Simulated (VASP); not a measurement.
Wanted: the native input for a VASP 6.6.1 run.

```yaml
Task: single point
Functional: PBE
Dispersion: D3(BJ)
Potentials_or_basis: VASP PAW PBE potentials, release 64 (Se, Sn_d)
Cutoff: 400 eV
k_mesh: 12 × 12 × 1
Occupations: gaussian, width 0.04 eV
Spin: no spin polarisation
Dipole_correction: yes
Further_INCAR_settings: ALGO = Normal; EDIFF = 1e-06; NBANDS = 20; NELMDL = -8
```

The structure of SnSe2 lies in POSCAR:

```
SnSe2
1.0
    3.7891930090      0.0000000000      0.0000000000
   -1.8945965045      3.2815374056      0.0000000000
    0.0000000000      0.0000000000     24.5400000000
Se Sn
2 1
Direct
    0.3333333333      0.6666666667      0.3105300277
    0.6666666667      0.3333333333      0.4417454628
    0.0000000000      0.0000000000      0.3761238468
```

The input as run:

INCAR

```
SYSTEM = SnSe2
PREC = Accurate ; ENCUT = 400
EDIFF = 1E-6 ; ISMEAR = 0
SIGMA = 0.04 ; LREAL = .FALSE.
LASPH = .TRUE. ; NELM = 120
ALGO = Normal ; ISIF = 2
LWAVE = .FALSE. ; LCHARG = .TRUE.
LDIPOL = .TRUE. ; IDIPOL = 3
DIPOL = 0.5 0.5 0.376 ; GGA = PE
IVDW = 12 ; LELF = .TRUE.
LVHAR = .TRUE. ; LVACPOTAV = .TRUE.
NBANDS = 20 ; GGA_COMPAT = .FALSE.
NELMDL = -8
```

KPOINTS

```
Automatic mesh
0
G
  12 12 1
  0 0 0
```

Potentials or basis: VASP PAW PBE potentials, release 64 (Se, Sn_d).

The run is started by

```console
$ cat potpaw_PBE.64/Se/POTCAR potpaw_PBE.64/Sn_d/POTCAR > POTCAR
$ mpirun -np 1 vasp_std > vasp.out
```

It gave:

```yaml
Largest_force: 0.035 eV/Å
Band_gap_on_the_k_mesh: 0.73 eV (least direct gap 1.11 eV)
Dispersion_energy_per_atom: -0.257 eV
```

Caveat: semilocal functionals underestimate gaps, and a narrow one can read as zero; spin-orbit coupling is left out, which moves the levels of the heavy elements.

Run time: 3.8 min on 1 thread of Intel(R) Xeon(R) Processor (Emerald Rapids), on a shared host, peak memory 0.36 GiB.
